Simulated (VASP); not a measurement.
# AlAs4 in VASP: further runs

The runs below take AlAs4 through single point, with PBE.

All numbers are computed with VASP 6.6.1; they aren't measurements. Logs are shortened: lines on timing, memory, paths and dates and some standing lists are left out, and cuts for length are marked.

**1. The cell of the first run**

The typed cell holds 5 atoms: a = 5.211 Å, b = 5.211 Å, c = 5.211 Å, α = 109.47°, β = 109.47°, γ = 109.47°.

**2. Single point, PBE**

Input file INCAR:

```
PREC = Accurate
ENCUT = 500
EDIFF = 1E-6
ISMEAR = 0
SIGMA = 0.2
LREAL = F
LASPH = T
NELM = 120
ALGO = Normal
ISIF = 2
LWAVE = F
LCHARG = F
GGA = PE
NBANDS = 20
GGA_COMPAT = F
```

Input file KPOINTS:

```
regular mesh
0
Gamma
  4 4 4
```

Input file POSCAR:

```
AlAs4
1.0
   -3.0088407491      3.0088407491      3.0088407491
    3.0088407491     -3.0088407491      3.0088407491
    3.0088407491      3.0088407491     -3.0088407491
Al As
1 4
Direct
    0.0000000000      0.0000000000      0.0000000000
    0.4996966312      0.4996966312      0.4996966312
    0.5003033688      0.0000000000      0.0000000000
    0.0000000000      0.0000000000      0.5003033688
    0.0000000000      0.5003033688      0.0000000000
```

Potentials or basis: VASP PAW PBE potentials, release 64 (Al, As).

Run with:

```bash
> cat potpaw_PBE.64/Al/POTCAR potpaw_PBE.64/As/POTCAR > POTCAR
> mpirun -np 1 vasp_std > vasp.out
```

OUTCAR:

```text
PREC = Accurate
   ENCUT = 500
   EDIFF = 1E-6
   ISMEAR = 0
   LREAL = F
   LASPH = T
   NELM = 120
   ISIF = 2
   GGA = PE

 ion  position               nearest neighbor table
   1  0.000  0.000  0.000-   2 2.60   3 2.60   4 2.60   5 2.60   5 2.61   4 2.61   3 2.61   2 2.61

   2  0.500  0.500  0.500-   1 2.60   1 2.61
   3  0.500  0.000  0.000-   1 2.60   1 2.61
   4  0.000  0.000  0.500-   1 2.60   1 2.61
   5  0.000  0.500  0.000-   1 2.60   1 2.61

  LATTYP: Found a body centered cubic cell.
 ALAT       =     6.0176814982

  Lattice vectors:

 A1 = (  -3.0088407491,   3.0088407491,   3.0088407491)
 A2 = (   3.0088407491,  -3.0088407491,   3.0088407491)
 A3 = (   3.0088407491,   3.0088407491,  -3.0088407491)

Analysis of symmetry for initial positions (statically):
=====================================================================
 Subroutine PRICEL returns:
 Original cell was already a primitive cell.

 Routine SETGRP: Setting up the symmetry group for a
 body centered cubic supercell.

 Subroutine GETGRP returns: Found 24 space group operations
 (whereof 24 operations were pure point group operations)
 out of a pool of 48 trial point group operations.

The static configuration has the point symmetry T_d .

Analysis of symmetry for dynamics (positions and initial velocities):
=====================================================================
 Subroutine PRICEL returns:
 Original cell was already a primitive cell.

 Routine SETGRP: Setting up the symmetry group for a
 body centered cubic supercell.

 Subroutine GETGRP returns: Found 24 space group operations
 (whereof 24 operations were pure point group operations)
 out of a pool of 48 trial point group operations.

The dynamic configuration has the point symmetry T_d .

 Subroutine INISYM returns: Found 24 space group operations
 (whereof 24 operations are pure point group operations),
 and found     1 'primitive' translations

----------------------------------------------------------------------------------------

                                     Primitive cell

  volume of cell :     108.9576

  direct lattice vectors                    reciprocal lattice vectors
    -3.008840749  3.008840749  3.008840749     0.000000000  0.166176957  0.166176957
     3.008840749 -3.008840749  3.008840749     0.166176957  0.000000000  0.166176957
     3.008840749  3.008840749 -3.008840749     0.166176957  0.166176957  0.000000000

  length of vectors
     5.211465049  5.211465049  5.211465049     0.235009706  0.235009706  0.235009706

  position of ions in fractional coordinates (direct lattice)
     0.000000000  0.000000000  0.000000000
     0.499696631  0.499696631  0.499696631
     0.500303369  0.000000000  0.000000000
     0.000000000  0.000000000  0.500303369
     0.000000000  0.500303369  0.000000000

  ion indices of the primitive-cell ions
   primitive index   ion index
                 1           1
                 2           2
                 3           3
                 4           4
                 5           5

----------------------------------------------------------------------------------------

 KPOINTS: regular mesh

Automatic generation of k-mesh.
 Grid dimensions read from file:
 generate k-points for:    4    4    4

 Generating k-lattice:

  Cartesian coordinates                     Fractional coordinates (reciprocal lattice)
     0.000000000  0.041544239  0.041544239     0.250000000  0.000000000  0.000000000
     0.041544239  0.000000000  0.041544239     0.000000000  0.250000000  0.000000000
     0.041544239  0.041544239  0.000000000     0.000000000  0.000000000  0.250000000

  Length of vectors
     0.058752427  0.058752427  0.058752427

  Shift w.r.t. Gamma in fractional coordinates (k-lattice)
     0.000000000  0.000000000  0.000000000

 Subroutine IBZKPT returns following result:
 ===========================================

 Found      8 irreducible k-points:

 Following reciprocal coordinates:
            Coordinates               Weight
  0.000000  0.000000  0.000000      1.000000
  0.250000  0.000000  0.000000     12.000000
  0.500000  0.000000  0.000000      6.000000
  0.250000  0.250000  0.000000     24.000000
  0.250000  0.250000  0.250000      2.000000
 -0.250000  0.250000  0.250000      6.000000
  0.500000  0.500000  0.250000     12.000000
  0.500000  0.500000  0.500000      1.000000
   k-points           NKPTS =      8   k-points in BZ     NKDIM =      8   number of bands    NBANDS=     20
   number of dos      NEDOS =    301   number of ions     NIONS =      5
   total plane-waves  NPLWV =  64000
   dimension x,y,z NGX =    40 NGY =   40 NGZ =   40
   dimension x,y,z NGXF=    80 NGYF=   80 NGZF=   80
   ions per type =               1   4
   NGX,Y,Z   is equivalent  to a cutoff of  12.76, 12.76, 12.76 a.u.
   NGXF,Y,Z  is equivalent  to a cutoff of  25.52, 25.52, 25.52 a.u.
 SYSTEM =  unknown system
   PREC   = accura    normal or accurate (medium, high low for compatibility)
   ISTART =      0    job   : 0-new  1-cont  2-samecut
   ICHARG =      2    charge: 1-file 2-atom 10-const
   ISPIN  =      1    spin polarized calculation?
   LNONCOLLINEAR =      F non collinear calculations
   LSORBIT =      F    spin-orbit coupling
   LASPH  =      T    aspherical Exc in radial PAW
   ENCUT  =  500.0 eV  36.75 Ry    6.06 a.u.   9.50  9.50  9.50*2*pi/ulx,y,z
   NELM   =    120;   NELMIN=  2; NELMDL= -5     # of ELM steps
   EDIFF  = 0.1E-05   stopping-criterion for ELM
   LREAL  =      F    real-space projection
   EDIFFG = 0.1E-04   stopping-criterion for IOM
   NSW    =      0    number of steps for IOM
   IBRION =     -1    ionic relax: 0-MD 1-quasi-New 2-CG
   NFREE  =      0    steps in history (QN), initial steepest desc. (CG)
   ISIF   =      2    stress and relaxation
   ISYM   =      2    0-nonsym 1-usesym 2-fastsym
   POTIM  = 0.5000    time-step for ionic-motion
   TEBEG  =    0.0;   TEEND  =   0.0 temperature during run
   PSTRESS=    0.0 pullay stress
   NELECT =      23.0000    total number of electrons
   NUPDOWN=      -1.0000    fix difference up-down
   EMIN   =  10.00;   EMAX   =-10.00  energy-range for DOS
   EFERMI =   0.00;   METHOD = LEGACY
   ISMEAR =     0;   SIGMA  =   0.20  broadening in eV -4-tet -1-fermi 0-gaus
   EFERMI_NEDOS =   21; number of points for ismear=-14 and -15
   IALGO  =     38    algorithm
   IMIX   =      4    mixing-type and parameters
     AMIX     =   0.40;   BMIX     =  1.00
     AMIX_MAG =   1.60;   BMIX_MAG =  1.00
  volume/ion in A,a.u.               =      21.79       147.06
  Fermi-wavevector in a.u.,A,eV,Ry     =   0.974761  1.842032 12.927704  0.950159
  Thomas-Fermi vector in A             =   2.105247
   LORBIT       =      0    0 simple, 1 ext, 2 COOP (PROOUT), +10 PAW based schemes
   GGA     = PE    functional components
   LHFCALC =     F    Hartree Fock is set to
   AEXX    =    0.0000 exact exchange contribution
   IVDW    =     0    specifies the selected vdW correction
   LEPSILON=     F    determine dielectric tensor
   LRPA    =     F    only Hartree local field effects (RPA)
 non-spin polarized calculation
 Gauss-broadening in eV      SIGMA  =   0.20
  energy-cutoff  :      500.00
  volume of cell :      108.96
 maximum number of plane-waves:      2779
 NGX is ok and might be reduce to    40
   NGX = 19   NGY = 19   NGZ = 19

 number of electron      23.0000001 magnetization

 Free energy of the ion-electron system (eV)
  ---------------------------------------------------
  ext. energy  EPLUGINS =         0.00000000
  ---------------------------------------------------
  free energy    TOTEN  =       -21.15533504 eV

  energy without entropy =      -21.12808950  energy(sigma->0) =      -21.14171227

 E-fermi :   4.9722     XC(G=0):  -9.7259

 val. band max:        4.5344126699   @ k =   0.2500   0.2500   0.0000
 cond. band min:       5.0362090532   @ k =   0.5000   0.0000   0.0000
 fundamental gap:      0.5017963833
 Fermi energy:         4.9721572650

 k-point     1 :       0.0000    0.0000    0.0000
  band No.  band energies     occupation
      1      -8.8597      2.00000
      2      -4.5195      2.00000
      3      -4.5195      2.00000
      4      -4.5195      2.00000
      5      -0.3548      2.00000
      6      -0.3548      2.00000
[... 12 lines left out ...]
     19      10.1579      0.00000
     20      11.5332      0.00000

 k-point     2 :       0.2500    0.0000    0.0000
  band No.  band energies     occupation
      1      -8.4350      2.00000
      2      -5.5047      2.00000
      3      -4.8695      2.00000
      4      -4.7230      2.00000
      5      -0.5777      2.00000
      6      -0.2659      2.00000
[... 12 lines left out ...]
     19       9.4597      0.00000
     20      11.9651      0.00000

 k-point     3 :       0.5000    0.0000    0.0000
  band No.  band energies     occupation
      1      -7.3945      2.00000
      2      -7.0094      2.00000
      3      -5.1406      2.00000
      4      -4.9007      2.00000
      5      -0.7216      2.00000
      6      -0.2214      2.00000
[... 12 lines left out ...]
     19      11.2110      0.00000
     20      11.6145      0.00000

 k-point     4 :       0.2500    0.2500    0.0000
  band No.  band energies     occupation
      1      -7.6299      2.00000
      2      -6.2136      2.00000
      3      -6.0298      2.00000
      4      -4.6736      2.00000
      5      -0.8456      2.00000
      6       1.3730      2.00000
[... 12 lines left out ...]
     19      10.7878      0.00000
     20      11.0091      0.00000

 k-point     5 :       0.2500    0.2500    0.2500
  band No.  band energies     occupation
      1      -6.8512      2.00000
      2      -6.2054      2.00000
      3      -6.2054      2.00000
      4      -6.2054      2.00000
      5       1.2333      2.00000
      6       2.1238      2.00000
[... 12 lines left out ...]
     19      11.2190      0.00000
     20      11.2190      0.00000

 k-point     6 :      -0.2500    0.2500    0.2500
  band No.  band energies     occupation
      1      -8.0362      2.00000
      2      -5.8293      2.00000
      3      -5.8293      2.00000
      4      -3.7149      2.00000
      5      -2.0857      2.00000
      6       0.3294      2.00000
[... 12 lines left out ...]
     19      10.4438      0.00000
     20      10.7500      0.00000

 k-point     7 :       0.5000    0.5000    0.2500
  band No.  band energies     occupation
      1      -7.0772      2.00000
      2      -6.8330      2.00000
      3      -6.2150      2.00000
      4      -3.3739      2.00000
      5      -2.5141      2.00000
      6       0.2328      2.00000
[... 12 lines left out ...]
     19       9.7327      0.00000
     20      11.9651      0.00000

 k-point     8 :       0.5000    0.5000    0.5000
  band No.  band energies     occupation
      1      -6.6314      2.00000
      2      -6.6314      2.00000
      3      -6.6314      2.00000
      4      -3.6252      2.00000
      5      -2.4025      2.00000
      6      -0.4549      2.00000
[... 12 lines left out ...]
     19       8.8624      0.00000
     20      10.9024      0.00000

------------------------ aborting loop because EDIFF is reached ----------------------------------------

  FORCE on cell =-STRESS in cart. coord.  units (eV):
  Direction    XX          YY          ZZ          XY          YZ          ZX
  --------------------------------------------------------------------------------------
  -------------------------------------------------------------------------------------
  Total        0.0092675      0.0092675      0.0092675      0.0000000     -0.0000000      0.0000000
  in kB        0.1362746      0.1362746      0.1362746      0.0000000     -0.0000000      0.0000000
  external PRESSURE =       0.1362746 kB  Pullay stress =       0.0000000 kB

 VOLUME and BASIS-vectors are now :
 -----------------------------------------------------------------------------
  energy-cutoff  :      500.00
  volume of cell :      108.96
      direct lattice vectors                 reciprocal lattice vectors
    -3.008840749  3.008840749  3.008840749     0.000000000  0.166176957  0.166176957
     3.008840749 -3.008840749  3.008840749     0.166176957  0.000000000  0.166176957
     3.008840749  3.008840749 -3.008840749     0.166176957  0.166176957  0.000000000

 POSITION                                       TOTAL-FORCE (eV/Angst)
 -----------------------------------------------------------------------------------
      0.00000      0.00000      0.00000         0.000000      0.000000     -0.000000
      1.50351      1.50351      1.50351         0.005041      0.005041      0.005041
     -1.50533      1.50533      1.50533         0.005041     -0.005041     -0.005041
      1.50533      1.50533     -1.50533        -0.005041     -0.005041      0.005041
      1.50533     -1.50533      1.50533        -0.005041      0.005041     -0.005041
 -----------------------------------------------------------------------------------
    total drift:                               -0.000000     -0.000000     -0.000000

  FREE ENERGIE OF THE ION-ELECTRON SYSTEM (eV)
  ---------------------------------------------------
  free  energy   TOTEN  =       -21.1553350393 eV

  energy  without entropy=      -21.1280895020  energy(sigma->0) =      -21.14171227
```

Run time: 51 s. Hardware: 1 thread of Intel Xeon 8259CL, shared host; peak memory 0.23 GiB.

Results:

| Quantity | Value |
| --- | --- |
| Free energy | -21.1553 eV |
| Pressure | 0.0 GPa |
| Largest force | 0.009 eV/Å |

Forces in eV/Å, atoms in the order of the input:
```
Al   0.000  0.000  0.000
As   0.005  0.005  0.005
As   0.005 -0.005 -0.005
As  -0.005 -0.005  0.005
As  -0.005  0.005 -0.005
```

Caveat: the k points lie up to 0.37 Å⁻¹ apart.

[end of part 1 of 2]
